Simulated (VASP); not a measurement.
# BeCo (Pm-3m) in VASP: a series of runs

BeCo is run at these levels: LDA; tasks: vibrations by perturbation theory, elastic constants.

All numbers are computed with VASP 6.6.1; they aren't measurements. Logs are shortened: lines on timing, memory, paths and dates and some standing lists are left out, and cuts for length are marked.

### 1 The cell of the first run

Symmetry: Pm-3m, No. 221, cubic system. The conventional cell has a = 2.489 Å, b = 2.489 Å, c = 2.489 Å, α = 90.00°, β = 90.00°, γ = 90.00°. Be (site symmetry m-3m) has 8 Co at 2.16 Å and 6 Be at 2.49 Å within 2.9 Å. Within 2.9 Å of Co (site symmetry m-3m) lie 8 Be at 2.16 Å and 6 Co at 2.49 Å.

### 2 Vibrations by perturbation theory, LDA

Contents of INCAR:

```
  ALGO = Fast
  EDIFF = 1E-8
  ENCUT = 520
  GGA = CA
  IBRION = 8
  ISIF = 2
  ISMEAR = 0
  LASPH = T
  LCHARG = F
  LREAL = F
  LWAVE = F
  NELM = 100
  NSW = 1
  PREC = Accurate
  SIGMA = 0.2
```

Contents of KPOINTS:

```
k-points
0
Gamma
  16 16 16
```

Contents of POSCAR:

```
BeCo
1.0
    2.4892261779      0.0000000000      0.0000000000
    0.0000000000      2.4892261779      0.0000000000
    0.0000000000      0.0000000000      2.4892261779
Be Co
1 1
Direct
    0.0000000000      0.0000000000      0.0000000000
    0.5000000000      0.5000000000      0.5000000000
```

Potentials or basis: VASP PAW LDA potentials, release 64 (Be, Co).

Started as:

```console
$ cat potpaw_LDA.64/Be/POTCAR potpaw_LDA.64/Co/POTCAR > POTCAR
$ mpirun -np 1 vasp_std > vasp.out
```

OUTCAR:

```text
EDIFF = 1E-8
   ENCUT = 520
   GGA = CA
   IBRION = 8
   ISIF = 2
   ISMEAR = 0
   LASPH = T
   LREAL = F
   NELM = 100
   NSW = 1
   PREC = Accurate

 ion  position               nearest neighbor table
   1  0.000  0.000  0.000-   2 2.16   2 2.16   2 2.16   2 2.16   2 2.16   2 2.16   2 2.16   2 2.16

   2  0.500  0.500  0.500-   1 2.16   1 2.16   1 2.16   1 2.16   1 2.16   1 2.16   1 2.16   1 2.16

  LATTYP: Found a simple cubic cell.
 ALAT       =     2.4892261779

  Lattice vectors:

 A1 = (   2.4892261779,   0.0000000000,   0.0000000000)
 A2 = (   0.0000000000,   2.4892261779,   0.0000000000)
 A3 = (   0.0000000000,   0.0000000000,   2.4892261779)

Analysis of symmetry for initial positions (statically):
=====================================================================
 Subroutine PRICEL returns:
 Original cell was already a primitive cell.

 Routine SETGRP: Setting up the symmetry group for a
 simple cubic supercell.

 Subroutine GETGRP returns: Found 48 space group operations
 (whereof 48 operations were pure point group operations)
 out of a pool of 48 trial point group operations.

The static configuration has the point symmetry O_h .

Analysis of symmetry for dynamics (positions and initial velocities):
=====================================================================
 Subroutine PRICEL returns:
 Original cell was already a primitive cell.

 Routine SETGRP: Setting up the symmetry group for a
 simple cubic supercell.

 Subroutine GETGRP returns: Found 48 space group operations
 (whereof 48 operations were pure point group operations)
 out of a pool of 48 trial point group operations.

The dynamic configuration has the point symmetry O_h .

 Subroutine INISYM returns: Found 48 space group operations
 (whereof 48 operations are pure point group operations),
 and found     1 'primitive' translations

----------------------------------------------------------------------------------------

                                     Primitive cell

  volume of cell :      15.4239

  direct lattice vectors                    reciprocal lattice vectors
     2.489226178  0.000000000  0.000000000     0.401731273  0.000000000  0.000000000
     0.000000000  2.489226178  0.000000000     0.000000000  0.401731273  0.000000000
     0.000000000  0.000000000  2.489226178     0.000000000  0.000000000  0.401731273

  length of vectors
     2.489226178  2.489226178  2.489226178     0.401731273  0.401731273  0.401731273

  position of ions in fractional coordinates (direct lattice)
     0.000000000  0.000000000  0.000000000
     0.500000000  0.500000000  0.500000000

  ion indices of the primitive-cell ions
   primitive index   ion index
                 1           1
                 2           2

----------------------------------------------------------------------------------------

 KPOINTS: k-points

Automatic generation of k-mesh.
 Grid dimensions read from file:
 generate k-points for:   16   16   16

 Generating k-lattice:

  Cartesian coordinates                     Fractional coordinates (reciprocal lattice)
     0.025108205  0.000000000  0.000000000     0.062500000  0.000000000  0.000000000
     0.000000000  0.025108205  0.000000000     0.000000000  0.062500000  0.000000000
     0.000000000  0.000000000  0.025108205     0.000000000  0.000000000  0.062500000

  Length of vectors
     0.025108205  0.025108205  0.025108205

  Shift w.r.t. Gamma in fractional coordinates (k-lattice)
     0.000000000  0.000000000  0.000000000

 Subroutine IBZKPT returns following result:
 ===========================================
[... 80 lines left out ...]
 RMM-DIIS sequential band-by-band and
 Gauss-broadening in eV      SIGMA  =   0.20
  energy-cutoff  :      520.00
  volume of cell :       15.42
 maximum number of plane-waves:       437
 NGX is ok and might be reduce to    20
   NGX =  9   NGY =  9   NGZ =  9

--------------------------------------- Ionic step        1  -------------------------------------------

 number of electron      10.9999990 magnetization

 Free energy of the ion-electron system (eV)
  ---------------------------------------------------
  ext. energy  EPLUGINS =         0.00000000
  ---------------------------------------------------
  free energy    TOTEN  =       -13.04777015 eV

  energy without entropy =      -13.00842759  energy(sigma->0) =      -13.02809887

 E-fermi :  10.1894     XC(G=0): -13.3904

 val. band max:       10.1856193196   @ k =   0.4375   0.1250   0.0000
 cond. band min:      10.1896348345   @ k =   0.2500   0.0625   0.0625
 fundamental gap:      0.0040155149
 Fermi energy:        10.1893662716

 k-point     1 :       0.0000    0.0000    0.0000
  band No.  band energies     occupation
      1       0.0882      2.00000
      2       7.0077      2.00000
      3       7.0077      2.00000
      4      10.2348      0.74810
      5      10.2348      0.74809
      6      10.2348      0.74809
      7      18.4993      0.00000
      8      18.4993      0.00000
      9      18.4993      0.00000
[... 265 lines left out ...]
 k-point    24 :       0.5000    0.1250    0.0000
  band No.  band energies     occupation
      1       4.0365      2.00000
      2       5.9290      2.00000
      3       7.7456      2.00000
      4       8.8028      2.00000
      5       8.8377      2.00000
      6      10.1924      0.98299
      7      11.8865      0.00000
      8      21.9299      0.00000
      9      23.7935      0.00000

 [... further k-points ...]

------------------------ aborting loop because EDIFF is reached ----------------------------------------

  FORCE on cell =-STRESS in cart. coord.  units (eV):
  Direction    XX          YY          ZZ          XY          YZ          ZX
  --------------------------------------------------------------------------------------
  -------------------------------------------------------------------------------------
  Total        1.4877826      1.4877826      1.4877826     -0.0000000     -0.0000000      0.0000000
  in kB      154.5457214    154.5457214    154.5457214     -0.0000000     -0.0000000      0.0000000
  external PRESSURE =     154.5457214 kB  Pullay stress =       0.0000000 kB

 VOLUME and BASIS-vectors are now :
 -----------------------------------------------------------------------------
  energy-cutoff  :      520.00
  volume of cell :       15.42
      direct lattice vectors                 reciprocal lattice vectors
     2.489226178  0.000000000  0.000000000     0.401731273  0.000000000  0.000000000
     0.000000000  2.489226178  0.000000000     0.000000000  0.401731273  0.000000000
     0.000000000  0.000000000  2.489226178     0.000000000  0.000000000  0.401731273

 POSITION                                       TOTAL-FORCE (eV/Angst)
 -----------------------------------------------------------------------------------
      0.00000      0.00000      0.00000         0.000000      0.000000      0.000000
      1.24461      1.24461      1.24461         0.000000      0.000000      0.000000
 -----------------------------------------------------------------------------------
    total drift:                               -0.000000      0.000000     -0.000000

  FREE ENERGIE OF THE ION-ELECTRON SYSTEM (eV)
  ---------------------------------------------------
  free  energy   TOTEN  =       -13.0477701467 eV

  energy  without entropy=      -13.0084275924  energy(sigma->0) =      -13.02809887

[... ionic steps 2 to 3 ...]

--------------------------------------- Ionic step        4  -------------------------------------------

------------------------ aborting loop because EDIFF is reached ----------------------------------------

[... ionic steps 5 to 6 ...]

--------------------------------------- Ionic step        7  -------------------------------------------

 Free energy of the ion-electron system (eV)
  ---------------------------------------------------
  ---------------------------------------------------
  free energy    TOTEN  =        -0.16515447 eV

  energy without entropy =       -0.16515446

------------------------ aborting loop because EDIFF is reached ----------------------------------------

 INTERNAL STRAIN TENSOR  FOR ION    2  DIRECTION 1   (eV/Angst):
 -----------------------------------------------------------------------------
     0.03421  0.00000  0.00000
     0.00000  0.00521  0.00000
     0.00000  0.00000  0.00521

 INTERNAL STRAIN TENSOR FOR ION    2 for displacements in x,y,z  (eV/Angst):
          X           Y           Z          XY          YZ          ZX
  --------------------------------------------------------------------------------
  x     0.00000     0.00000     0.00000     0.00000     0.00000     0.00000
  y     0.00000     0.00000     0.00000     0.00000     0.00000     0.00000
  z     0.00000     0.00000     0.00000     0.00000     0.00000     0.00000

 SECOND DERIVATIVES (NOT SYMMETRIZED)
 ------------------------------------
               1X          1Y          1Z          2X          2Y          2Z
  1X   -10.385563    0.000000   -0.000000   10.385563   -0.000000    0.000000
  1Y    -0.000000  -10.385563    0.000000    0.000000   10.385563   -0.000000
  1Z     0.000000    0.000000  -10.385563   -0.000000   -0.000000   10.385563
  2X    10.372993    0.000000   -0.000000  -10.372993   -0.000000    0.000000
  2Y    -0.000000   10.372993   -0.000000    0.000000  -10.372993    0.000000
  2Z    -0.000000   -0.000000   10.372993    0.000000    0.000000  -10.372993

 Eigenvectors and eigenvalues of the dynamical matrix
 ----------------------------------------------------

   1 f  =   18.017681 THz   113.208427 2PiTHz  601.005137 cm-1    74.515107 meV
             X         Y         Z           dx          dy          dz
      0.000000  0.000000  0.000000     0.000086   -0.931391   -0.000000
      1.244613  1.244613  1.244613    -0.000034    0.364020    0.000000
[... 21 lines left out ...]
   6 f/i=    0.003699 THz     0.023242 2PiTHz    0.123389 cm-1     0.015298 meV
             X         Y         Z           dx          dy          dz
      0.000000  0.000000  0.000000    -0.021083    0.363408    0.000000
      1.244613  1.244613  1.244613    -0.053945    0.929828    0.000000

--------------------------------------------------------------------------------------------------------

 ELASTIC MODULI CONTR FROM IONIC RELAXATION (kBar)
 Direction    XX          YY          ZZ          XY          YZ          ZX
 --------------------------------------------------------------------------------
 XX           0.0000      0.0000      0.0000      0.0000      0.0000      0.0000
 YY           0.0000      0.0000      0.0000      0.0000      0.0000      0.0000
 ZZ           0.0000      0.0000      0.0000      0.0000      0.0000      0.0000
 XY           0.0000      0.0000      0.0000      0.0000      0.0000      0.0000
 YZ           0.0000      0.0000      0.0000      0.0000      0.0000      0.0000
 ZX           0.0000      0.0000      0.0000      0.0000      0.0000      0.0000
 --------------------------------------------------------------------------------
```

It took 3.3 min on 1 thread of Intel Xeon 8259CL, shared host; peak memory 0.28 GiB.

Results:

```yaml
Highest_phonon_frequency_at_Γ: 601 cm⁻¹
```

Phonon frequencies in cm⁻¹ (negative: imaginary):
```
              q point        frequencies
(0.000, 0.000, 0.000)  0 0 0 601 601 601
```

Caveat: the cell stands under pressure or tension, which shifts response properties; the run has no spin polarisation. Spin polarisation is off, so any magnetic state and its effect on volume and gap are missing.

### 3 Elastic constants, LDA

Contents of INCAR:

```
  PREC = Accurate
  ENCUT = 600
  EDIFF = 1E-8
  ISMEAR = 0
  SIGMA = 0.2
  LREAL = F
  LASPH = T
  NELM = 100
  ALGO = Normal
  ISIF = 3
  LWAVE = F
  LCHARG = T
  IBRION = 6
  NFREE = 2
  POTIM = 0.015
  NSW = 1
```

Contents of KPOINTS:

```
Automatic mesh
0
Gamma
  16 16 16
```

POSCAR is that of step 2.

Potentials or basis: VASP PAW LDA potentials, release 64 (Be, Co).

Started as:

```console
$ cat potpaw_LDA.64/Be/POTCAR potpaw_LDA.64/Co/POTCAR > POTCAR
$ mpirun -np 1 vasp_std > vasp.out
```

It took 21 min on 1 thread of Intel Xeon 8259CL, shared host; peak memory 0.51 GiB.

It converged, with:

* Elastic constants C11, C12, C44: 455, 214, 195 GPa
* Voigt bulk modulus: 294 GPa
* Highest phonon frequency at Γ: 601 cm⁻¹

Phonon frequencies in cm⁻¹ (negative: imaginary):
```csv
q point,frequencies
"(0.000, 0.000, 0.000)",0 0 0 601 601 601
```

Elastic tensor in Voigt notation (GPa, in the Cartesian axes of the cell as first typed):
```
455 214 214   0   0   0
214 455 214   0   0   0
214 214 455   0   0   0
  0   0   0 195   0   0
  0   0   0   0 195   0
  0   0   0   0   0 195
```

Clamped-ion elastic tensor (GPa):
```
455 214 214   0   0   0
214 455 214   0   0   0
214 214 455   0   0   0
  0   0   0 195   0   0
  0   0   0   0 195   0
  0   0   0   0   0 195
```

Pressure term: the cell is under a pressure of 15.4 GPa, the mean of the first three numbers on the first "in kB" line of OUTCAR. That line isn't among those quoted here. With IBRION = 6, VASP's tables follow a convention in which the nine constants of the upper-left block (C11, C12, …, C33) lack the cell's pressure, while stability, moduli and sound speeds follow from the slopes of stress against strain, which include it. So 15.4 GPa was added to those nine, and the others, such as C44, are unchanged. That makes C11 455 GPa in place of 440, and the Voigt bulk modulus 294 GPa in place of 279.

Caveat: the cell is under stress, which shifts elastic constants; the run has no spin polarisation. Spin polarisation is off, so any magnetic state and its effect on volume and gap are missing.

(Continued in part 2 of 2.)
